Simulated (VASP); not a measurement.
Here is a VASP 6.6.1 calculation.

The input INCAR:

```
SYSTEM = BP
  PREC = Accurate
  ENCUT = 500
  EDIFF = 1E-6
  ISMEAR = 0
  SIGMA = 0.1
  LREAL = .FALSE.
  LASPH = .TRUE.
  NELM = 120
  ALGO = Normal
  ISIF = 2
  LWAVE = .FALSE.
  LCHARG = .FALSE.
  GGA = PE
  NBANDS = 11
  GGA_COMPAT = .FALSE.
```

KPOINTS

```
regular mesh
0
G
  8 8 8
  0 0 0
```

POSCAR

```
BP
1.0
    0.0000000000      2.2600000000      2.2600000000
    2.2600000000      0.0000000000      2.2600000000
    2.2600000000      2.2600000000      0.0000000000
B P
1 1
Direct
    0.0000000000      0.0000000000      0.0000000000
    0.2500000000      0.2500000000      0.2500000000
```

Potentials or basis: VASP PAW PBE potentials, release 64 (B, P).

The run is started by

```console
$ cat potpaw_PBE.64/B/POTCAR potpaw_PBE.64/P/POTCAR > POTCAR
$ mpirun -np 1 vasp_std > vasp.out
```

(1) Estimate the band gap on the k mesh.

(2) Estimate the pressure.

Results:

(1) 1.25 eV (least direct gap 3.42 eV).

(2) 2.9 GPa.

The PBE single point behind this (2 atoms in its input) took 3.7 s (wall time) on one MPI rank of Intel Xeon 8481C. The host was shared with other jobs, which can slow a run.
